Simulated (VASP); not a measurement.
# La (P6_3/mmc) in VASP: a series of runs, part 2 of 2

VASP 6.6.1. The steps go on from the part before.

**4. Electric field gradients, LDA (zz strain of +2 %)**

Input file INCAR:

```
SYSTEM = La
PREC = Accurate ; ENCUT = 400
EDIFF = 1E-8 ; ISMEAR = -1
SIGMA = 0.05 ; LREAL = .FALSE.
LASPH = .TRUE. ; NELM = 200
ALGO = Normal ; ISIF = 2
LWAVE = .FALSE. ; LCHARG = .FALSE.
LEFG = .TRUE. ; NBANDS = 18
GGA_COMPAT = .FALSE. ; LMAXMIX = 6
```

Input file KPOINTS:

```
regular mesh
0
G
  11 11 6
  0 0 0
```

Input file POSCAR:

```
La
1.0
    3.7500020507      0.0000000000      0.0000000000
   -1.8750010253      3.2475970401      0.0000000000
    0.0000000000      0.0000000000      6.1914000000
La
2
Direct
    0.3333333333      0.6666666667      0.2500000000
    0.6666666667      0.3333333333      0.7500000000
```

Potentials or basis: VASP PAW LDA potentials, release 64 (La).

The run is started by

```sh
cat potpaw_LDA.64/La/POTCAR > POTCAR
mpirun -np 1 vasp_std > vasp.out
```

OUTCAR:

```text
SYSTEM = La
   PREC = Accurate
   ENCUT = 400
   EDIFF = 1E-8
   ISMEAR = -1
   LREAL = .FALSE.
   LASPH = .TRUE.
   NELM = 200
   ISIF = 2

 ion  position               nearest neighbor table
   1  0.333  0.667  0.250-
   2  0.667  0.333  0.750-

  LATTYP: Found a hexagonal cell.
 ALAT       =     3.7500020507
 C/A-ratio  =     1.6510390971

  Lattice vectors:

 A1 = (   3.7500020507,   0.0000000000,   0.0000000000)
 A2 = (  -1.8750010253,   3.2475970401,   0.0000000000)
 A3 = (   0.0000000000,   0.0000000000,   6.1914000000)

Analysis of symmetry for initial positions (statically):
=====================================================================
 Subroutine PRICEL returns:
 Original cell was already a primitive cell.

 Routine SETGRP: Setting up the symmetry group for a
 hexagonal supercell.

[... 692 lines left out ...]
  energy-cutoff  :      400.00
  volume of cell :       75.40
      direct lattice vectors                 reciprocal lattice vectors
     3.750002051  0.000000000  0.000000000     0.266666521  0.153959988  0.000000000
    -1.875001025  3.247597040  0.000000000     0.000000000  0.307919975  0.000000000
     0.000000000  0.000000000  6.191400000     0.000000000  0.000000000  0.161514359

 POSITION                                       TOTAL-FORCE (eV/Angst)
 -----------------------------------------------------------------------------------
     -0.00000      2.16506      1.54785         0.000000     -0.000000      0.000000
      1.87500      1.08253      4.64355        -0.000000      0.000000      0.000000
 -----------------------------------------------------------------------------------
    total drift:                               -0.000000      0.000000     -0.000000

  FREE ENERGIE OF THE ION-ELECTRON SYSTEM (eV)
  ---------------------------------------------------
  free  energy   TOTEN  =       -10.9754531904 eV

  energy  without entropy=      -10.9398850708  energy(sigma->0) =      -10.95766913

 Electric field gradients (V/A^2)
---------------------------------------------------------------------
 ion       V_xx      V_yy      V_zz      V_xy      V_xz      V_yz
---------------------------------------------------------------------
   1       2.825     2.826    -5.651     0.001     0.000    -0.000
   2       2.825     2.826    -5.651     0.001    -0.000     0.000
---------------------------------------------------------------------

 Electric field gradients after diagonalization (V/A^2)
 (convention: |V_zz| > |V_xx| > |V_yy|)
----------------------------------------------------------------------
 ion       V_xx      V_yy      V_zz     asymmetry (V_yy - V_xx)/ V_zz
----------------------------------------------------------------------
   1       2.826     2.825    -5.651       0.000
   2       2.826     2.825    -5.651       0.000
----------------------------------------------------------------------

           NMR quadrupolar parameters

 Cq : quadrupolar parameter    Cq=e*Q*V_zz/h
 eta: asymmetry parameters     (V_yy - V_xx)/ V_zz
 Q  : nuclear electric quadrupole moment in mb (millibarn)
----------------------------------------------------------------------
 ion       Cq(MHz)       eta       Q (mb)
----------------------------------------------------------------------
   1      -0.014       0.000       1.000
   2      -0.014       0.000       1.000
----------------------------------------------------------------------
```

OSZICAR:

```text
N       E                     dE             d eps       ncg     rms          rms(c)
DAV:   1     0.232685346805E+03    0.23269E+03   -0.68913E+03  2320   0.137E+03
DAV:   2     0.223675938901E+02   -0.21032E+03   -0.20737E+03  3208   0.290E+02
DAV:   3    -0.768875930539E+01   -0.30056E+02   -0.29320E+02  3810   0.124E+02
DAV:   4    -0.107274771038E+02   -0.30387E+01   -0.30055E+01  4592   0.357E+01
DAV:   5    -0.109677060430E+02   -0.24023E+00   -0.23874E+00  3656   0.938E+00    0.323E+00
DAV:   6    -0.109911743420E+02   -0.23468E-01   -0.59063E-01  4602   0.471E+00    0.156E+00
DAV:   7    -0.109771184450E+02    0.14056E-01   -0.39248E-02  3736   0.132E+00    0.543E-01
DAV:   8    -0.109753594604E+02    0.17590E-02   -0.72124E-03  4590   0.600E-01    0.508E-02
DAV:   9    -0.109754264385E+02   -0.66978E-04   -0.59611E-04  3744   0.148E-01    0.321E-02
DAV:  10    -0.109754548678E+02   -0.28429E-04   -0.20915E-04  4558   0.821E-02    0.262E-02
DAV:  11    -0.109754532119E+02    0.16559E-05   -0.23937E-05  3712   0.427E-02    0.710E-03
DAV:  12    -0.109754532354E+02   -0.23581E-07   -0.17843E-06  4558   0.144E-02    0.178E-03
DAV:  13    -0.109754531942E+02    0.41282E-07   -0.26276E-07  3752   0.413E-03    0.362E-04
DAV:  14    -0.109754531904E+02    0.37626E-08   -0.26950E-08  3248   0.212E-03
   1 F= -.10975453E+02 E0= -.10957669E+02  d E =-.355681E-01
```

Run time: 40 s. Hardware: 1 thread of Intel Xeon 8481C, shared host; peak memory 0.19 GiB.

Results:

```
Free energy                             : -10.9755 eV
Pressure                                : -3.5 GPa
Band gap on the k mesh                  : zero (bands 11 and 12 overlap by 1.34 eV)
Largest electric field gradient by atom : La -5.7 V/Å²
```

Levels at points of the mesh, in eV from the Fermi level:
```
           k point  band 7  band 8  band 9  band 10  band 11  band 12  band 13  band 14  band 15  band 16
(0.00, 0.00, 0.00)  -15.77  -15.77   -3.20    -1.72     0.95     1.33     1.33     1.35     1.40     1.55
(0.00, 0.00, 0.50)  -15.85  -15.85   -1.92    -1.92     0.54     0.54     1.33     1.33     1.41     1.41
```

Electric field gradients, principal values (V/Å²):
| atom | least | middle | greatest (by size) |
| --- | --- | --- | --- |
| 1 La | 2.825 | 2.826 | -5.651 |
| 2 La | 2.825 | 2.826 | -5.651 |

Caveat: the cell differs from its parent crystal (zz strain of +2 %); the cell stands under tension; without QUAD_EFG the Cq values of the log hold for a quadrupole moment of 1 mb, not for the nuclei; spin-orbit coupling is left out, which moves the levels of the heavy elements.
